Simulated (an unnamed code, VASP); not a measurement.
# Two plane-wave programs on ZnSe

File INCAR:

```
SYSTEM = ZnSe
PREC     = Accurate       ! precision mode
ENCUT    = 600            ! plane-wave cutoff, eV
EDIFF    = 1E-7           ! SCF threshold, eV
ISMEAR   = -1             ! smearing method
SIGMA    = 0.1            ! smearing width, eV
LREAL    = .FALSE.        ! projectors in reciprocal space
LASPH    = .TRUE.         ! aspherical terms in the spheres
NELM     = 80             ! most SCF steps
ALGO     = Normal         ! electronic algorithm
ISIF     = 3              ! what is computed and relaxed
LWAVE    = .FALSE.        ! write WAVECAR
LCHARG   = .FALSE.        ! write CHGCAR
GGA      = PS             ! functional
IBRION   = 2              ! ionic algorithm
NSW      = 100            ! ionic steps
EDIFFG   = -0.002         ! ionic threshold
```

The input KPOINTS:

```
Automatic mesh
0
G
  14 14 14
  0 0 0
```

File POSCAR:

```
ZnSe
1.0
    0.0000000000      2.8338000000      2.8338000000
    2.8338000000      0.0000000000      2.8338000000
    2.8338000000      2.8338000000      0.0000000000
Zn Se
1 1
Direct
    0.0000000000      0.0000000000      0.0000000000
    0.7500000000      0.7500000000      0.7500000000
```

Input for the unnamed code:

```yaml
crystal:
  lattice:
    - [0.0, 2.8338, 2.8338]
    - [2.8338, 0.0, 2.8338]
    - [2.8338, 2.8338, 0.0]
  atoms:
    - { symbol: Zn, position: [0.0, 0.0, 0.0] }
    - { symbol: Se, position: [0.75, 0.75, 0.75] }
kpoints:
  mp_grid: { grid: [14, 14, 14] }
scf:
  occupations: { method: fermi_dirac, width: 0.1 }
hamiltonian:
  xc: pbesol
  pseudopotentials: { kind: paw }
relax:
  f_tol: 0.002
  max_steps: 80
  cell: {}
output:
  forces: true
  stress: true
```

Alike in both runs: task relaxation of cell and atoms; functional PBEsol; k mesh 14 × 14 × 14; occupations fermi-dirac, width 0.1 eV; no spin polarisation.

```csv
,VASP,unnamed code
version,VASP 6.6.1,unnamed code
potentials or method,"VASP PAW PBE potentials, release 64 (Zn, Se)","PAW with the unnamed code's default frozen-core files, scalar-relativistic"
plane-wave cutoff (eV),600,420
valence electrons in the cell,18,28
```

|  | VASP | unnamed code | unnamed code less VASP |
| --- | --- | --- | --- |
| relaxed volume (Å³/atom) | 22.43 | 22.34 | -0.087 |
| relaxed length of the cell vector where the two differ most in proportion (Å) | 3.988 | 3.983 | -0.0051 |

VASP's potentials were made for PBE, not for PBEsol. VASP's potentials hold 18 valence electrons a cell and the unnamed code's 28, so a difference there can come from the potentials and not from the codes.

Run times:

- unnamed code: 24 s of wall time on 1 thread of an Arm Neoverse V2, started by `dft run input.yaml --threads 1 --pin off --max-ram 3072MiB --backend cpu --events-out ev --progress --plain --runs-dir out`.

Each time is that of a single run on a shared host, so it is rough. The unnamed code's time covers its whole relaxation, of 4 steps. The unnamed code was a development build.
